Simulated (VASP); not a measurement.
A run of VASP 6.6.1 is set up as follows.

File INCAR:

```
SYSTEM = K
ALGO = Fast
EDIFF = 1E-6
ENCUT = 520
GGA = PS
ISIF = 2
ISMEAR = 0
LASPH = .True.
LCHARG = .True.
LELF = .True.
LREAL = .False.
LVHAR = .True.
LWAVE = .False.
NBANDS = 16
NELM = 80
PREC = Accurate
SIGMA = 0.15
```

File KPOINTS:

```
k-points
0
Gamma
  12 12 6
  0 0 0
```

Contents of POSCAR:

```
K
1.0
    4.7862080005      0.0000000000      0.0000000000
   -2.3931040002      4.1449777162      0.0000000000
    0.0000000000      0.0000000000      7.8299713200
K
2
Direct
    0.3333333333      0.6666666667      0.2500000000
    0.6666666667      0.3333333333      0.7500000000
```

Potentials or basis: VASP PAW PBE potentials, release 64 (K_sv).

Run with:

```console
$ cat potpaw_PBE.64/K_sv/POTCAR > POTCAR
$ mpirun -np 1 vasp_std > vasp.out
```

**Question.** Predict the band gap on the k mesh.

**Answer.** Zero (bands 9 and 10 overlap by 2.60 eV).

**Question.** Estimate the pressure.

**Answer.** -0.3 GPa.

Caveat: the cell differs from its parent crystal (strain +0.0050 x Voigt [1, 1, 0, 0, 0, 0]); the PAW data sets were made with another functional, which shifts forces and pressure a little.

The PBEsol single point behind this (2 atoms in its input) took 3.7 min of wall time on one MPI rank of AMD EPYC 7R43 (Zen 3). The host was shared with other jobs, which can slow a run.
